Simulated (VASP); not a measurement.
Input of a VASP 6.6.1 run:

Contents of INCAR:

```
SYSTEM = ZrO2
ALGO = Normal
EDIFF = 1E-6
ENCUT = 600
GGA_COMPAT = .FALSE.
ISIF = 2
ISMEAR = 0
LASPH = .TRUE.
LCHARG = .FALSE.
LREAL = .FALSE.
LWAVE = .FALSE.
NBANDS = 33
NELM = 120
PREC = Accurate
SIGMA = 0.05
```

The input KPOINTS:

```
k-points
0
G
  8 8 8
  0 0 0
```

The input POSCAR:

```
ZrO2
1.0
   -1.9853619451      1.9853619451      5.2898374275
    1.9853619451     -1.9853619451      5.2898374275
    1.9853619451      1.9853619451     -5.2898374275
Zr O
2 4
Direct
   -0.0001749936     -0.0001749936      0.0000000000
    0.7501749936      0.2501749936      0.5000000000
    0.7957924986      0.7957924986      0.0000000000
    0.1985362496      0.1985362496      0.0000000000
    0.9542075014      0.4542075014      0.5000000000
    0.5514637504      0.0514637504      0.5000000000
```

Potentials or basis: VASP PAW LDA potentials, release 64 (Zr_sv, O).

Run with:

```sh
$ cat potpaw_LDA.64/Zr_sv/POTCAR potpaw_LDA.64/O/POTCAR > POTCAR
$ mpirun -np 1 vasp_std > vasp.out
```

**Question.** What does it give for the band gap on the k mesh?

**Answer.** 3.88 eV (least direct gap 4.08 eV).

**Question.** Estimate the pressure.

**Answer.** 0.6 GPa.

Forces on the atoms (eV/Å):
```
Zr   0.000  0.000  0.140
Zr   0.000  0.000 -0.140
O    0.000  0.000  0.403
O    0.000  0.000  0.460
O    0.000  0.000 -0.403
O    0.000  0.000 -0.460
```

Caveat: the cell differs from its parent crystal (atoms displaced along a vibrational mode). A k mesh can miss the band edges.

Timing: the LDA single point behind this (6 atoms in its input) took 13 min on one MPI rank of virtual AMD Turin. The host was shared with other jobs.
